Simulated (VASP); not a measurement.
# Ga (I4/mmm) in VASP: a series of runs, part 2 of 2

VASP 6.6.1.

## 3. Electric field gradients, PBEsol (equal xx and yy strain of +1 %)

The input, INCAR:

```
PREC = Accurate
ENCUT = 400
EDIFF = 1E-8
ISMEAR = -1
SIGMA = 0.03
LREAL = False
LASPH = True
NELM = 120
ALGO = Normal
ISIF = 2
LWAVE = False
LCHARG = False
GGA = PS
LEFG = True
NBANDS = 12
GGA_COMPAT = False
```

The input, KPOINTS:

```
Automatic mesh
0
Gamma
  16 16 16
```

The input, POSCAR:

```
Ga
1.0
   -1.4180400000      1.4180400000      2.2290000000
    1.4180400000     -1.4180400000      2.2290000000
    1.4180400000      1.4180400000     -2.2290000000
Ga
1
Direct
    0.0000000000      0.0000000000      0.0000000000
```

Potentials or basis: VASP PAW PBE potentials, release 64 (Ga_d).

On the command line:

```
$ cat potpaw_PBE.64/Ga_d/POTCAR > POTCAR
$ mpirun -np 1 vasp_std > vasp.out
```

OUTCAR:

```text
PREC = Accurate
   ENCUT = 400
   EDIFF = 1E-8
   ISMEAR = -1
   LREAL = False
   LASPH = True
   NELM = 120
   ISIF = 2
   GGA = PS

 ion  position               nearest neighbor table
   1  0.000  0.000  0.000-

  LATTYP: Found a body centered tetragonal cell.
 ALAT       =     2.8360800000
 C/A-ratio  =     1.5718879580

  Lattice vectors:

 A1 = (  -1.4180400000,   1.4180400000,   2.2290000000)
 A2 = (   1.4180400000,  -1.4180400000,   2.2290000000)
 A3 = (   1.4180400000,   1.4180400000,  -2.2290000000)

Analysis of symmetry for initial positions (statically):
=====================================================================
 Subroutine PRICEL returns:
 Original cell was already a primitive cell.

 Routine SETGRP: Setting up the symmetry group for a
 body centered tetragonal supercell.

 Subroutine GETGRP returns: Found 16 space group operations
 (whereof 16 operations were pure point group operations)
 out of a pool of 16 trial point group operations.

The static configuration has the point symmetry D_4h.

Analysis of symmetry for dynamics (positions and initial velocities):
=====================================================================
 Subroutine PRICEL returns:
 Original cell was already a primitive cell.

 Routine SETGRP: Setting up the symmetry group for a
 body centered tetragonal supercell.

 Subroutine GETGRP returns: Found 16 space group operations
 (whereof 16 operations were pure point group operations)
 out of a pool of 16 trial point group operations.

The dynamic configuration has the point symmetry D_4h.

 Subroutine INISYM returns: Found 16 space group operations
[... 160 lines left out ...]
     10      22.1773      0.00000
     11      22.1798      0.00000
     12      22.7564      0.00000
[... 331 lines left out ...]
 k-point    24 :      -0.0625    0.0625    0.0000
  band No.  band energies     occupation
      1      -9.0638      2.00000
      2      -8.9708      2.00000
      3      -8.9560      2.00000
      4      -8.9255      2.00000
      5      -8.8140      2.00000
      6      -5.4184      2.00000
      7      17.5571      0.00000
      8      17.8289      0.00000
      9      18.1471      0.00000
     10      20.4311      0.00000
     11      23.5321      0.00000
     12      23.6064      0.00000

 [... further k-points ...]

------------------------ aborting loop because EDIFF is reached ----------------------------------------

  FORCE on cell =-STRESS in cart. coord.  units (eV):
  Direction    XX          YY          ZZ          XY          YZ          ZX
  --------------------------------------------------------------------------------------
  -------------------------------------------------------------------------------------
  Total       -0.1359272     -0.1359272     -0.0989928      0.0000000     -0.0000000      0.0000000
  in kB      -12.1470222    -12.1470222     -8.8464136      0.0000000     -0.0000000      0.0000000
  external PRESSURE =     -11.0468193 kB  Pullay stress =       0.0000000 kB

 VOLUME and BASIS-vectors are now :
 -----------------------------------------------------------------------------
  energy-cutoff  :      400.00
  volume of cell :       17.93
      direct lattice vectors                 reciprocal lattice vectors
    -1.418040000  1.418040000  2.229000000     0.000000000  0.352599363  0.224315837
     1.418040000 -1.418040000  2.229000000     0.352599363  0.000000000  0.224315837
     1.418040000  1.418040000 -2.229000000     0.352599363  0.352599363  0.000000000

 POSITION                                       TOTAL-FORCE (eV/Angst)
 -----------------------------------------------------------------------------------
      0.00000      0.00000      0.00000         0.000000     -0.000000      0.000000
 -----------------------------------------------------------------------------------
    total drift:                                0.000000     -0.000000      0.000000

  FREE ENERGIE OF THE ION-ELECTRON SYSTEM (eV)
  ---------------------------------------------------
  free  energy   TOTEN  =        -3.3371432982 eV

  energy  without entropy=       -3.3365406235  energy(sigma->0) =       -3.33684196

 Electric field gradients (V/A^2)
---------------------------------------------------------------------
 ion       V_xx      V_yy      V_zz      V_xy      V_xz      V_yz
---------------------------------------------------------------------
   1      -8.805    -8.805    17.611    -0.000     0.002     0.002
---------------------------------------------------------------------

 Electric field gradients after diagonalization (V/A^2)
 (convention: |V_zz| > |V_xx| > |V_yy|)
----------------------------------------------------------------------
 ion       V_xx      V_yy      V_zz     asymmetry (V_yy - V_xx)/ V_zz
----------------------------------------------------------------------
   1      -8.806    -8.805    17.611       0.000
----------------------------------------------------------------------

           NMR quadrupolar parameters

 Cq : quadrupolar parameter    Cq=e*Q*V_zz/h
 eta: asymmetry parameters     (V_yy - V_xx)/ V_zz
 Q  : nuclear electric quadrupole moment in mb (millibarn)
----------------------------------------------------------------------
 ion       Cq(MHz)       eta       Q (mb)
----------------------------------------------------------------------
   1       0.043       0.000       1.000
----------------------------------------------------------------------
```

OSZICAR:

```text
N       E                     dE             d eps       ncg     rms          rms(c)
DAV:   1     0.387000748072E+02    0.38700E+02   -0.58918E+03  9048   0.166E+03
DAV:   2    -0.162546281870E+01   -0.40326E+02   -0.38918E+02  8776   0.233E+02
DAV:   3    -0.336932288432E+01   -0.17439E+01   -0.17405E+01  9736   0.414E+01
DAV:   4    -0.338237820605E+01   -0.13055E-01   -0.13054E-01  9680   0.374E+00
DAV:   5    -0.338251598976E+01   -0.13778E-03   -0.13778E-03 10020   0.367E-01    0.980E-01
DAV:   6    -0.334550443255E+01    0.37012E-01   -0.61610E-02 10424   0.515E+00    0.457E-01
DAV:   7    -0.333813315517E+01    0.73713E-02   -0.88439E-03 10928   0.165E+00    0.138E-01
DAV:   8    -0.333714150307E+01    0.99165E-03   -0.79601E-04 10912   0.497E-01    0.730E-03
DAV:   9    -0.333714279852E+01   -0.12954E-05   -0.70927E-06 10624   0.438E-02    0.345E-03
DAV:  10    -0.333714336672E+01   -0.56820E-06   -0.30294E-07  9704   0.839E-03    0.219E-04
DAV:  11    -0.333714332385E+01    0.42875E-07   -0.62166E-09  7300   0.128E-03    0.993E-05
DAV:  12    -0.333714329904E+01    0.24814E-07   -0.79535E-10  5800   0.350E-04    0.457E-06
DAV:  13    -0.333714329822E+01    0.81991E-09   -0.16201E-10  5200   0.154E-04
   1 F= -.33371433E+01 E0= -.33368420E+01  d E =-.602675E-03
```

stdout:

```text
POSCAR found type information on POSCAR Ga
 POSCAR found :  1 types and       1 ions
 scaLAPACK will be used
 -----------------------------------------------------------------------------
|                                                                             |
|                                                                             |
|     You enforced a specific xc type in the INCAR file but a different       |
|     I HOPE YOU KNOW WHAT YOU ARE DOING!                                     |
|                                                                             |
 -----------------------------------------------------------------------------

 LDA part: xc-table for (Slater+PW92), standard interpolation
 POSCAR, INCAR and KPOINTS ok, starting setup
 FFT: planning ... GRIDC
 FFT: planning ... GRID_SOFT
 FFT: planning ... GRID
 WAVECAR not read
 entering main loop
ion   1
```

Run time: 37 s. Hardware: 1 thread of Intel Xeon 8481C, shared host; peak memory 0.16 GiB.

Results:

* Free energy: -3.3371 eV
* Pressure: -1.1 GPa
* Band gap on the k mesh: zero (an odd number of electrons rules out a gap without spin polarisation)
* Largest electric field gradient by atom: Ga +17.6 V/Å²

Electric field gradients, principal values (V/Å²):
```csv
atom,least,middle,greatest (by size)
1 Ga,-8.805,-8.806,17.611
```

Caveat: the cell differs from its parent crystal (equal xx and yy strain of +1 %); without QUAD_EFG the Cq values of the log hold for a quadrupole moment of 1 mb, not for the nuclei; the PAW data sets were made with another functional, which shifts forces and pressure a little.

## 4. Electric field gradients, PBEsol (zz strain of -2 %)

INCAR is that of step 3.

KPOINTS is that of step 3.

The input, POSCAR:

```
Ga
1.0
   -1.4040000000      1.4040000000      2.1844200000
    1.4040000000     -1.4040000000      2.1844200000
    1.4040000000      1.4040000000     -2.1844200000
Ga
1
Direct
    0.0000000000      0.0000000000      0.0000000000
```

Potentials or basis: VASP PAW PBE potentials, release 64 (Ga_d).

On the command line:

```
$ cat potpaw_PBE.64/Ga_d/POTCAR > POTCAR
$ mpirun -np 1 vasp_std > vasp.out
```

OUTCAR:

```text
PREC = Accurate
   ENCUT = 400
   EDIFF = 1E-8
   ISMEAR = -1
   LREAL = False
   LASPH = True
   NELM = 120
   ISIF = 2
   GGA = PS

 ion  position               nearest neighbor table
   1  0.000  0.000  0.000-

  LATTYP: Found a body centered tetragonal cell.
 ALAT       =     2.8080000000
 C/A-ratio  =     1.5558547009

  Lattice vectors:

 A1 = (  -1.4040000000,   1.4040000000,   2.1844200000)
[... 565 lines left out ...]
 -----------------------------------------------------------------------------------
    total drift:                                0.000000     -0.000000      0.000000

  FREE ENERGIE OF THE ION-ELECTRON SYSTEM (eV)
  ---------------------------------------------------
  free  energy   TOTEN  =        -3.3344396435 eV

  energy  without entropy=       -3.3337485916  energy(sigma->0) =       -3.33409412

 Electric field gradients (V/A^2)
---------------------------------------------------------------------
 ion       V_xx      V_yy      V_zz      V_xy      V_xz      V_yz
---------------------------------------------------------------------
   1      -8.509    -8.509    17.017    -0.004    -0.001    -0.001
---------------------------------------------------------------------

 Electric field gradients after diagonalization (V/A^2)
 (convention: |V_zz| > |V_xx| > |V_yy|)
----------------------------------------------------------------------
 ion       V_xx      V_yy      V_zz     asymmetry (V_yy - V_xx)/ V_zz
----------------------------------------------------------------------
   1      -8.512    -8.505    17.017       0.000
----------------------------------------------------------------------

           NMR quadrupolar parameters

 Cq : quadrupolar parameter    Cq=e*Q*V_zz/h
 eta: asymmetry parameters     (V_yy - V_xx)/ V_zz
 Q  : nuclear electric quadrupole moment in mb (millibarn)
----------------------------------------------------------------------
 ion       Cq(MHz)       eta       Q (mb)
----------------------------------------------------------------------
   1       0.041       0.000       1.000
----------------------------------------------------------------------
```

Wall time 86 s (1 thread of Intel Xeon 8481C, shared host); peak memory 0.16 GiB.

What came out:

```yaml
Free_energy: -3.3344 eV
Pressure: 1.3 GPa
Band_gap_on_the_k_mesh: zero (an odd number of electrons rules out a gap without spin polarisation)
Largest_electric_field_gradient_by_atom: Ga +17.0 V/Å²
```

Electric field gradients, principal values (V/Å²):
| atom | least | middle | greatest (by size) |
| --- | --- | --- | --- |
| 1 Ga | -8.505 | -8.512 | 17.017 |

Caveat: the cell differs from its parent crystal (zz strain of -2 %); without QUAD_EFG the Cq values of the log hold for a quadrupole moment of 1 mb, not for the nuclei; the PAW data sets were made with another functional, which shifts forces and pressure a little.

## 5. The runs side by side

| cell | gap on the mesh (eV) | pressure (GPa) |
| --- | --- | --- |
| a = 3.002 Å, angles 124.2, 124.2, 82.8°, 1 atom | none | -0.4 |
| a = 2.998 Å, angles 123.5, 123.5, 84.0°, 1 atom | none | -1.1 |
| a = 2.952 Å, angles 123.2, 123.2, 84.5°, 1 atom | none | 1.3 |

Alike in all rows: task electric field gradients; level PBEsol; potentials or basis VASP PAW PBE potentials, release 64 (Ga_d); no spin polarisation; k mesh 16 × 16 × 16; cutoff (eV) 400; smearing fermi-dirac 0.03 eV.

Caveats: the PAW data sets were made with another functional, which shifts forces and pressure a little.

Total energies depend on the potentials used, so only differences within one code and one set of settings carry meaning.
